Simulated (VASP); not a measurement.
# ZnS (P6_3mc) in VASP: a series of runs

Runs on ZnS. Level: PBE. Tasks: relaxation of shape and atoms at fixed volume.

Program: VASP 6.6.1. These are calculated values, not measurements. Logs are shortened: lines on timing, memory, paths and dates and some standing lists are left out, and cuts for length are marked.

**1. The cell of the first run**

It takes space group P6_3mc (No. 186, hexagonal). Conventional cell: a = 3.767 Å, b = 3.767 Å, c = 6.177 Å, α = 90.00°, β = 90.00°, γ = 120.00°. Zn (site symmetry 3m) has 4 S at 2.31 Å within 3.1 Å. S (site symmetry 3m) has 4 Zn at 2.31 Å within 3.1 Å.

**2. Relaxation of shape and atoms at fixed volume, PBE (18.98 Å³/atom)**

INCAR reads:

```
PREC = Accurate ; ENCUT = 600
EDIFF = 1E-6 ; ISMEAR = 0
SIGMA = 0.02 ; LREAL = False
LASPH = True ; NELM = 80
ALGO = Normal ; ISIF = 4
LWAVE = False ; LCHARG = False
GGA = PE ; IBRION = 2
NSW = 50 ; EDIFFG = -0.01
```

KPOINTS reads:

```
regular mesh
0
Gamma
  12 12 6
```

POSCAR reads:

```
ZnS
1.0
    3.7669914843      0.0000000000      0.0000000000
   -1.8834957422      3.2623103213      0.0000000000
    0.0000000000      0.0000000000      6.1766170010
Zn S
2 2
Direct
    0.3333333333      0.6666666667      0.0052197924
    0.6666666667      0.3333333333      0.5052197924
    0.3333333333      0.6666666667      0.3797802076
    0.6666666667      0.3333333333      0.8797802076
```

Potentials or basis: VASP PAW PBE potentials, release 64 (Zn, S).

The run is started by

```bash
> cat potpaw_PBE.64/Zn/POTCAR potpaw_PBE.64/S/POTCAR > POTCAR
> mpirun -np 1 vasp_std > vasp.out
```

OUTCAR:

```text
PREC = Accurate
   ENCUT = 600
   EDIFF = 1E-6
   ISMEAR = 0
   LREAL = False
   LASPH = True
   NELM = 80
   ISIF = 4
   GGA = PE
   IBRION = 2
   NSW = 50
   EDIFFG = -0.01

 ion  position               nearest neighbor table
   1  0.333  0.667  0.005-   4 2.31   4 2.31   4 2.31   3 2.31
   2  0.667  0.333  0.505-   3 2.31   3 2.31   3 2.31   4 2.31
   3  0.333  0.667  0.380-   2 2.31   2 2.31   2 2.31   1 2.31
   4  0.667  0.333  0.880-   1 2.31   1 2.31   1 2.31   2 2.31

  LATTYP: Found a hexagonal cell.
 ALAT       =     3.7669914843
 C/A-ratio  =     1.6396684268

  Lattice vectors:

 A1 = (   3.7669914843,   0.0000000000,   0.0000000000)
 A2 = (  -1.8834957422,   3.2623103213,   0.0000000000)
 A3 = (   0.0000000000,   0.0000000000,   6.1766170010)

Analysis of symmetry for initial positions (statically):
=====================================================================
 Subroutine PRICEL returns:
 Original cell was already a primitive cell.

 Routine SETGRP: Setting up the symmetry group for a
 hexagonal supercell.

 Subroutine GETGRP returns: Found 12 space group operations
 (whereof  6 operations were pure point group operations)
 out of a pool of 24 trial point group operations.

The static configuration has the point symmetry C_3v.
 The point group associated with its full space group is C_6v.

Analysis of symmetry for dynamics (positions and initial velocities):
=====================================================================
 Subroutine PRICEL returns:
 Original cell was already a primitive cell.

 Routine SETGRP: Setting up the symmetry group for a
 hexagonal supercell.

 Subroutine GETGRP returns: Found 12 space group operations
 (whereof  6 operations were pure point group operations)
 out of a pool of 24 trial point group operations.

The dynamic configuration has the point symmetry C_3v.
 The point group associated with its full space group is C_6v.

 Subroutine INISYM returns: Found 12 space group operations
 (whereof  6 operations are pure point group operations),
 and found     1 'primitive' translations

----------------------------------------------------------------------------------------

                                     Primitive cell

  volume of cell :      75.9050

  direct lattice vectors                    reciprocal lattice vectors
     3.766991484  0.000000000  0.000000000     0.265463833  0.153265616  0.000000000
    -1.883495742  3.262310321  0.000000000     0.000000000  0.306531231  0.000000000
     0.000000000  0.000000000  6.176617001     0.000000000  0.000000000  0.161900924

  length of vectors
     3.766991484  3.766991484  6.176617001     0.306531231  0.306531231  0.161900924

  position of ions in fractional coordinates (direct lattice)
     0.333333333  0.666666667  0.005219792
     0.666666667  0.333333333  0.505219792
     0.333333333  0.666666667  0.379780208
     0.666666667  0.333333333  0.879780208

  ion indices of the primitive-cell ions
   primitive index   ion index
                 1           1
                 2           2
                 3           3
                 4           4

----------------------------------------------------------------------------------------

 KPOINTS: regular mesh

Automatic generation of k-mesh.
 Grid dimensions read from file:
 generate k-points for:   12   12    6

 Generating k-lattice:

  Cartesian coordinates                     Fractional coordinates (reciprocal lattice)
     0.022121986  0.012772135  0.000000000     0.083333333 -0.000000000  0.000000000
     0.000000000  0.025544269  0.000000000     0.000000000  0.083333333  0.000000000
     0.000000000  0.000000000  0.026983487     0.000000000  0.000000000  0.166666667

  Length of vectors
     0.025544269  0.025544269  0.026983487

  Shift w.r.t. Gamma in fractional coordinates (k-lattice)
     0.000000000  0.000000000  0.000000000

 Subroutine IBZKPT returns following result:
 ===========================================

 Found     76 irreducible k-points:

 Following reciprocal coordinates:
            Coordinates               Weight
  0.000000  0.000000  0.000000      1.000000
  0.083333 -0.000000  0.000000      6.000000
  0.166667 -0.000000  0.000000      6.000000
  0.250000  0.000000  0.000000      6.000000
  0.333333 -0.000000  0.000000      6.000000
  0.416667  0.000000  0.000000      6.000000
[... 16 lines left out ...]
  0.250000  0.000000  0.166667     12.000000
  0.333333 -0.000000  0.166667     12.000000
 [... further k-points ...]
   k-points           NKPTS =     76   k-points in BZ     NKDIM =     76   number of bands    NBANDS=     22
   number of dos      NEDOS =    301   number of ions     NIONS =      4
   total plane-waves  NPLWV =  45000
   dimension x,y,z NGX =    30 NGY =   30 NGZ =   50
   dimension x,y,z NGXF=    60 NGYF=   60 NGZF=  100
   ions per type =               2   2
   NGX,Y,Z   is equivalent  to a cutoff of  13.24, 13.24, 13.46 a.u.
   NGXF,Y,Z  is equivalent  to a cutoff of  26.48, 26.48, 26.92 a.u.
 SYSTEM =  unknown system
   PREC   = accura    normal or accurate (medium, high low for compatibility)
   ISTART =      0    job   : 0-new  1-cont  2-samecut
   ICHARG =      2    charge: 1-file 2-atom 10-const
   ISPIN  =      1    spin polarized calculation?
   LNONCOLLINEAR =      F non collinear calculations
   LSORBIT =      F    spin-orbit coupling
   LASPH  =      T    aspherical Exc in radial PAW
   ENCUT  =  600.0 eV  44.10 Ry    6.64 a.u.   7.52  7.52 12.34*2*pi/ulx,y,z
   NELM   =     80;   NELMIN=  2; NELMDL= -5     # of ELM steps
   EDIFF  = 0.1E-05   stopping-criterion for ELM
   LREAL  =      F    real-space projection
   EDIFFG = -.1E-01   stopping-criterion for IOM
   NSW    =     50    number of steps for IOM
   IBRION =      2    ionic relax: 0-MD 1-quasi-New 2-CG
   NFREE  =      1    steps in history (QN), initial steepest desc. (CG)
   ISIF   =      4    stress and relaxation
   ISYM   =      2    0-nonsym 1-usesym 2-fastsym
   POTIM  = 0.5000    time-step for ionic-motion
   TEBEG  =    0.0;   TEEND  =   0.0 temperature during run
   PSTRESS=    0.0 pullay stress
   NELECT =      36.0000    total number of electrons
   NUPDOWN=      -1.0000    fix difference up-down
   EMIN   =  10.00;   EMAX   =-10.00  energy-range for DOS
   EFERMI =   0.00;   METHOD = LEGACY
   ISMEAR =     0;   SIGMA  =   0.02  broadening in eV -4-tet -1-fermi 0-gaus
   EFERMI_NEDOS =   21; number of points for ismear=-14 and -15
   IALGO  =     38    algorithm
   IMIX   =      4    mixing-type and parameters
     AMIX     =   0.40;   BMIX     =  1.00
     AMIX_MAG =   1.60;   BMIX_MAG =  1.00
  volume/ion in A,a.u.               =      18.98       128.06
  Fermi-wavevector in a.u.,A,eV,Ry     =   1.276690  2.412594 22.176646  1.629937
  Thomas-Fermi vector in A             =   2.409332
   LORBIT       =      0    0 simple, 1 ext, 2 COOP (PROOUT), +10 PAW based schemes
   GGA     = PE    functional components
   LHFCALC =     F    Hartree Fock is set to
   AEXX    =    0.0000 exact exchange contribution
   IVDW    =     0    specifies the selected vdW correction
   LEPSILON=     F    determine dielectric tensor
   LRPA    =     F    only Hartree local field effects (RPA)
 conjugate gradient relaxation of ions
 non-spin polarized calculation
 Gauss-broadening in eV      SIGMA  =   0.02
  energy-cutoff  :      600.00
  volume of cell :       75.91
 maximum number of plane-waves:      2563
   NGX = 15   NGY = 15   NGZ = 25

--------------------------------------- Ionic step        1  -------------------------------------------

 number of electron      35.9999988 magnetization

 Free energy of the ion-electron system (eV)
  ---------------------------------------------------
  ext. energy  EPLUGINS =         0.00000000
  ---------------------------------------------------
  free energy    TOTEN  =       -13.61814132 eV

  energy without entropy =      -13.61814132  energy(sigma->0) =      -13.61814132

------------------------ aborting loop because EDIFF is reached ----------------------------------------

  FORCE on cell =-STRESS in cart. coord.  units (eV):
  Direction    XX          YY          ZZ          XY          YZ          ZX
  --------------------------------------------------------------------------------------
  -------------------------------------------------------------------------------------
  Total        2.3928042      2.3928042      2.4374334     -0.0000000      0.0000000      0.0000000
  in kB       50.5064881     50.5064881     51.4485048     -0.0000000      0.0000000      0.0000000
  external PRESSURE =      50.8204937 kB  Pullay stress =       0.0000000 kB
[... 61 lines left out ...]
  energy  without entropy=      -13.6181935789  energy(sigma->0) =      -13.61819358

--------------------------------------- Ionic step        3  -------------------------------------------

 number of electron      35.9999985 magnetization

 Free energy of the ion-electron system (eV)
  ---------------------------------------------------
  ext. energy  EPLUGINS =         0.00000000
  ---------------------------------------------------
  free energy    TOTEN  =       -13.61825081 eV

  energy without entropy =      -13.61825081  energy(sigma->0) =      -13.61825081

 E-fermi :   2.6364     XC(G=0):  -9.8082

 val. band max:        2.4992796796   @ k =   0.0000   0.0000   0.0000
 cond. band min:       4.8562573123   @ k =   0.0000   0.0000   0.0000
 fundamental gap:      2.3569776327
 Fermi energy:         2.6364028564

 k-point     1 :       0.0000    0.0000    0.0000
  band No.  band energies     occupation
      1     -10.9493      2.00000
      2      -9.9477      2.00000
      3      -4.0155      2.00000
      4      -3.9960      2.00000
      5      -3.9960      2.00000
      6      -3.9070      2.00000
[... 574 lines left out ...]
      6      -3.7600      2.00000
[... 14 lines left out ...]
     21       8.3679      0.00000
     22       8.8567      0.00000

 [... further k-points ...]

------------------------ aborting loop because EDIFF is reached ----------------------------------------

  FORCE on cell =-STRESS in cart. coord.  units (eV):
  Direction    XX          YY          ZZ          XY          YZ          ZX
  --------------------------------------------------------------------------------------
  -------------------------------------------------------------------------------------
  Total        2.4179986      2.4179986      2.4542633     -0.0000000      0.0000000      0.0000000
  in kB       51.0382829     51.0382829     51.8037449     -0.0000000      0.0000000      0.0000000
  external PRESSURE =      51.2934369 kB  Pullay stress =       0.0000000 kB
[... 19 lines left out ...]
  FREE ENERGIE OF THE ION-ELECTRON SYSTEM (eV)
  ---------------------------------------------------
  free  energy   TOTEN  =       -13.6182508094 eV

  energy  without entropy=      -13.6182508094  energy(sigma->0) =      -13.61825081

 reached required accuracy - stopping structural energy minimisation
```

Run time: 1.9 min. Hardware: 1 thread of Intel Xeon 6975P-C (Granite Rapids), shared host; peak memory 0.29 GiB.

What came out:

| Item | Value |
| --- | --- |
| Free energy | -13.6183 eV |
| Energy gained by relaxing | 0.0 meV/atom |
| Ionic steps | 3 |
| Pressure after relaxing | 5.1 GPa |
| Largest force after relaxing | 0.003 eV/Å |
| Band gap on the k mesh | 2.36 eV |

Forces in eV/Å, atoms in the order of the input:
```
Zn   0.000  0.000 -0.003
Zn   0.000  0.000 -0.003
S    0.000  0.000  0.003
S    0.000  0.000  0.003
```

The path:
| step | energy change (eV) | largest force (eV/Å) | pressure (GPa) | volume (Å³) |
| --- | --- | --- | --- | --- |
| 1 | 0.0000 | 0.0151 | 5.08 | 75.91 |
| 2 | -0.0001 | 0.0101 | 5.06 | 75.91 |
| 3 | -0.0001 | 0.0032 | 5.13 | 75.91 |

Final structure:
```
Zn S
1.0
     3.76457    0.00000    0.00000
    -1.88229    3.26021    0.00000
     0.00000    0.00000    6.18456
Zn S
2 2
Direct
  0.33333 0.66667 0.00564
  0.66667 0.33333 0.50564
  0.33333 0.66667 0.37936
  0.66667 0.33333 0.87936
```

Levels at points of the mesh, in eV from the valence-band top:
| k point | band 15 | band 16 | band 17 | band 18 | band 19 | band 20 | band 21 | band 22 |
| --- | --- | --- | --- | --- | --- | --- | --- | --- |
| (0.00, 0.00, 0.00) | -0.94 | -0.10 | 0.00 | 0.00 | 2.36 | 3.18 | 6.29 | 6.29 |
| (0.50, 0.00, 0.00) | -3.45 | -2.36 | -1.80 | -0.93 | 3.64 | 4.33 | 5.08 | 6.88 |
| (0.00, 0.00, 0.50) | -0.50 | -0.50 | -0.50 | -0.50 | 3.67 | 3.67 | 6.76 | 6.76 |
| (0.50, 0.00, 0.50) | -1.73 | -1.73 | -1.70 | -1.70 | 3.54 | 3.54 | 5.20 | 5.20 |

**3. Relaxation of shape and atoms at fixed volume, PBE (19.58 Å³/atom)**

This run uses another cell than the first one, of 19.58 Å³/atom.

INCAR reads:

```
SYSTEM = ZnS
PREC     = Accurate       ! precision mode
ENCUT    = 600            ! plane-wave cutoff, eV
EDIFF    = 1E-6           ! SCF threshold, eV
ISMEAR   = 0              ! smearing method
SIGMA    = 0.02           ! smearing width, eV
LREAL    = .FALSE.        ! projectors in reciprocal space
LASPH    = .TRUE.         ! aspherical terms in the spheres
NELM     = 100            ! most SCF steps
ALGO     = Normal         ! electronic algorithm
ISIF     = 4              ! what is computed and relaxed
LWAVE    = .FALSE.        ! write WAVECAR
LCHARG   = .FALSE.        ! write CHGCAR
GGA      = PE             ! functional
IBRION   = 2              ! ionic algorithm
NSW      = 50             ! ionic steps
EDIFFG   = -0.01          ! ionic threshold
```

KPOINTS reads:

```
regular mesh
0
G
  12 12 6
  0 0 0
```

POSCAR reads:

```
ZnS
1.0
    3.8066469404      0.0000000000      0.0000000000
   -1.9033234702      3.2966529536      0.0000000000
    0.0000000000      0.0000000000      6.2416388003
Zn S
2 2
Direct
    0.3333333333      0.6666666667      0.0052197924
    0.6666666667      0.3333333333      0.5052197924
    0.3333333333      0.6666666667      0.3797802076
    0.6666666667      0.3333333333      0.8797802076
```

Potentials or basis: VASP PAW PBE potentials, release 64 (Zn, S).

The run is started by

```bash
> cat potpaw_PBE.64/Zn/POTCAR potpaw_PBE.64/S/POTCAR > POTCAR
> mpirun -np 1 vasp_std > vasp.out
```

It took 67 s on 1 thread of Intel Xeon 6975P-C (Granite Rapids), shared host; peak memory 0.28 GiB.

The run converged. Its results:

- Free energy: -13.6747 eV
- Pressure after relaxing: 2.4 GPa
- Largest force after relaxing: 0.008 eV/Å
- Band gap on the k mesh: 2.22 eV

Forces on the atoms (eV/Å):
```
Zn   0.000  0.000  0.008
Zn   0.000  0.000  0.008
S    0.000  0.000 -0.008
S    0.000  0.000 -0.008
```

Final structure:
```
CELL_PARAMETERS angstrom
3.80665 0.00000 0.00000
-1.90332 3.29665 0.00000
0.00000 0.00000 6.24164
ATOMIC_POSITIONS crystal
Zn 0.33333 0.66667 0.00522
Zn 0.66667 0.33333 0.50522
S 0.33333 0.66667 0.37978
S 0.66667 0.33333 0.87978
```

Levels at points of the mesh, in eV from the valence-band top:
```tsv
k point	band 14	band 15	band 16	band 17	band 18	band 19	band 20	band 21	band 22
(0.00, 0.00, 0.00)	-0.90	-0.90	-0.08	0.00	0.00	2.22	3.11	6.31	6.31
(0.50, 0.00, 0.00)	-4.13	-3.29	-2.25	-1.69	-0.89	3.66	4.26	5.12	6.91
(0.00, 0.00, 0.50)	-2.87	-0.47	-0.47	-0.47	-0.47	3.57	3.57	6.77	6.77
(0.50, 0.00, 0.50)	-4.88	-1.64	-1.64	-1.62	-1.62	3.55	3.55	5.22	5.22
```

Caveat: the relaxation stopped at its first step, so nothing moved.

**4. Relaxation of shape and atoms at fixed volume, PBE (18.37 Å³/atom)**

This run uses another cell than the first one, of 18.37 Å³/atom.

INCAR reads:

```
SYSTEM = ZnS
ALGO = Normal
EDIFF = 1E-6
EDIFFG = -0.01
ENCUT = 600
GGA = PE
IBRION = 2
ISIF = 4
ISMEAR = 0
LASPH = .TRUE.
LCHARG = .FALSE.
LREAL = .FALSE.
LWAVE = .FALSE.
NELM = 80
NSW = 50
PREC = Accurate
SIGMA = 0.02
```

KPOINTS reads:

```
k-points
0
G
  12 12 6
  0 0 0
```

POSCAR reads:

```
ZnS
1.0
    3.7236116418      0.0000000000      0.0000000000
   -1.8618058209      3.2247422757      0.0000000000
    0.0000000000      0.0000000000      6.1196238572
Zn S
2 2
Direct
    0.3333333333      0.6666666667      0.0055746579
    0.6666666667      0.3333333333      0.5055746579
    0.3333333333      0.6666666667      0.3794253421
    0.6666666667      0.3333333333      0.8794253421
```

The run is started by

```bash
> cat potpaw_PBE.64/Zn/POTCAR potpaw_PBE.64/S/POTCAR > POTCAR
> mpirun -np 1 vasp_std > vasp.out
```

Run time: 5.3 min. Hardware: 1 thread of Intel Xeon 8259CL, shared host; peak memory 0.29 GiB.

Results (log left out):

| Property | Result |
| --- | --- |
| Free energy | -13.5180 eV |
| Energy gained by relaxing | 0.0 meV/atom |
| Ionic steps | 2 |
| Pressure after relaxing | 8.2 GPa |
| Largest force after relaxing | 0.005 eV/Å |
| Band gap on the k mesh | 2.51 eV |

Forces on the atoms (eV/Å):
```
Zn   0.000  0.000  0.005
Zn   0.000  0.000  0.005
S    0.000  0.000 -0.005
S    0.000  0.000 -0.005
```

Stress tensor (GPa, compression positive):
```
8.18 0.00 0.00
0.00 8.18 0.00
0.00 0.00 8.29
```

Final structure:
```xyz
4
Lattice="3.7235 0.0000 0.0000 -1.8618 3.2247 0.0000 0.0000 0.0000 6.1199" Properties=species:S:1:pos:R:3 pbc="T T T"
Zn    0.0000    2.1498    0.0348
Zn    1.8618    1.0749    3.0947
S     0.0000    2.1498    2.3214
S     1.8618    1.0749    5.3813
```

Levels at points of the mesh, in eV from the valence-band top:
```tsv
k point	band 16	band 17	band 18	band 19	band 20	band 21
(0.00, 0.00, 0.00)	-0.10	0.00	0.00	2.51	3.23	6.26
(0.50, 0.00, 0.00)	-2.49	-1.90	-0.98	3.60	4.41	5.04
(0.00, 0.00, 0.50)	-0.52	-0.52	-0.52	3.76	3.76	6.73
(0.50, 0.00, 0.50)	-1.82	-1.79	-1.79	3.54	3.54	5.17
```

A k mesh can miss the band edges.

(Continued in part 2 of 2.)
